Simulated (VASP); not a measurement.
Wanted: the native input for a VASP 6.6.1 run.

- Task: single point
- Functional: HSE06
- Potentials or basis: VASP PAW PBE potentials, release 64 (Cd, Se)
- Cutoff: 520 eV
- k mesh: 6 × 6 × 6
- Occupations: gaussian, width 0.01 eV
- Spin: no spin polarisation
- Dipole correction: no
- Grid for exact exchange (PRECFOCK): Normal
- Further INCAR settings: ALGO = Normal; EDIFF = 1e-07; NBANDS = 16
- Share of exact exchange: 0.25
- Screening parameter: 0.2079 1/Å

CdSe:

```
Cd Se
1.0
     0.00000    3.19049    2.87728
     3.19049    0.00000    2.87728
     3.19049    3.19049    0.00000
Cd Se
1 1
Direct
  0.00000 0.00000 0.00000
  0.25000 0.25000 0.25000
```

This cell differs from its parent crystal: epitaxial xy strain +4.0%.

The input as run:

POSCAR

```
CdSe
1.0
    0.0000000000      3.1904922036      2.8772840228
    3.1904922036      0.0000000000      2.8772840228
    3.1904922036      3.1904922036      0.0000000000
Cd Se
1 1
Direct
    0.0000000000      0.0000000000      0.0000000000
    0.2500000000      0.2500000000      0.2500000000
```

INCAR.step1

```
SYSTEM = CdSe
PREC     = Accurate       ! precision mode
ENCUT    = 520            ! plane-wave cutoff, eV
EDIFF    = 1E-5           ! SCF threshold, eV
ISMEAR   = 0              ! smearing method
SIGMA    = 0.01           ! smearing width, eV
LREAL    = .False.        ! projectors in reciprocal space
LASPH    = .True.         ! aspherical terms in the spheres
NELM     = 60             ! most SCF steps
ALGO     = Normal         ! electronic algorithm
ISIF     = 2              ! what is computed and relaxed
LWAVE    = .True.         ! write WAVECAR
LCHARG   = .False.        ! write CHGCAR
NBANDS   = 16             ! bands
GGA      = PE             ! functional
KPAR     = 2
```

INCAR.step2

```
SYSTEM = CdSe
PREC     = Accurate       ! precision mode
ENCUT    = 520            ! plane-wave cutoff, eV
EDIFF    = 1E-7           ! SCF threshold, eV
ISMEAR   = 0              ! smearing method
SIGMA    = 0.01           ! smearing width, eV
LREAL    = .False.        ! projectors in reciprocal space
LASPH    = .True.         ! aspherical terms in the spheres
NELM     = 60             ! most SCF steps
ALGO     = Normal         ! electronic algorithm
ISIF     = 2              ! what is computed and relaxed
LWAVE    = .False.        ! write WAVECAR
LCHARG   = .False.        ! write CHGCAR
GGA      = PE             ! functional
LHFCALC  = .True.         ! exact exchange
HFSCREEN = 0.2079         ! screening, 1/A
PRECFOCK = Normal       
NBANDS   = 16             ! bands
ISTART   = 1            
KPAR     = 2
```

KPOINTS

```
regular mesh
0
Gamma
  6 6 6
  0 0 0
```

Potentials or basis: VASP PAW PBE potentials, release 64 (Cd, Se).

Run with:

```sh
$ cat potpaw_PBE.64/Cd/POTCAR potpaw_PBE.64/Se/POTCAR > POTCAR
$ cp INCAR.step1 INCAR
$ mpirun -np 2 vasp_std > vasp.out
$ cp INCAR.step2 INCAR
$ mpirun -np 2 vasp_std > vasp.out
```

Results of the run:

The pressure is -0.6 GPa and the band gap on the k mesh is 1.25 eV.

Caveat: the cell differs from its parent crystal (epitaxial xy strain +4.0%); the structure was generated, so it needn't be the stable form of CdSe; the PAW data sets were made with another functional, which shifts forces and pressure a little.

Run time: 25 min on 2 MPI ranks on Intel(R) Xeon(R) 6975P-C (Granite Rapids), on a shared host, peak memory 0.32 GiB a rank.
